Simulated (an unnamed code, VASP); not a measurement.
**Two plane-wave programs on SnO**

```
Sn O
1.0
     3.80200    0.00000    0.00000
     0.00000    3.80200    0.00000
     0.00000    0.00000    4.83600
Sn O
2 2
Direct
  0.00000 0.50000 0.23850
  0.50000 0.00000 0.76150
  0.00000 0.00000 0.00000
  0.50000 0.50000 0.00000
```

Alike in both runs: task relaxation of cell and atoms; functional PBE; dispersion D3(BJ); k mesh 12 × 12 × 10; occupations gaussian, width 0.1 eV; no spin polarisation.

```csv
,VASP,unnamed code
version,VASP 6.6.1,unnamed code
potentials or method,"VASP PAW PBE potentials, release 64 (Sn_d, O)","scalar-relativistic, plane waves, PAW"
plane-wave cutoff (eV),600,420
valence electrons in the cell,40,40
```

|  | VASP | unnamed code | unnamed code less VASP |
| --- | --- | --- | --- |
| gap on the k mesh at the Fermi level, each at its own relaxed structure (eV) | none | none | - |
| relaxed volume (Å³/atom) | 17.45 | 17.53 | +0.080 |
| relaxed length of the cell vector where the two differ most in proportion (Å) | 4.740 | 4.762 | +0.0220 |

A gap of «none» marks a metal or a gap that the smearing closes.

Time and hardware:

- unnamed code: 118 s of wall time on 1 thread of an Arm Neoverse V1, started by `dft run input.yaml --threads 1 --pin off --max-ram 3072MiB --backend cpu --events-out ev --progress --plain --runs-dir out`.

Each run was timed once on a host shared with other jobs, which can slow it. The unnamed code's time covers its whole relaxation, of 7 steps. The unnamed code was a development build.
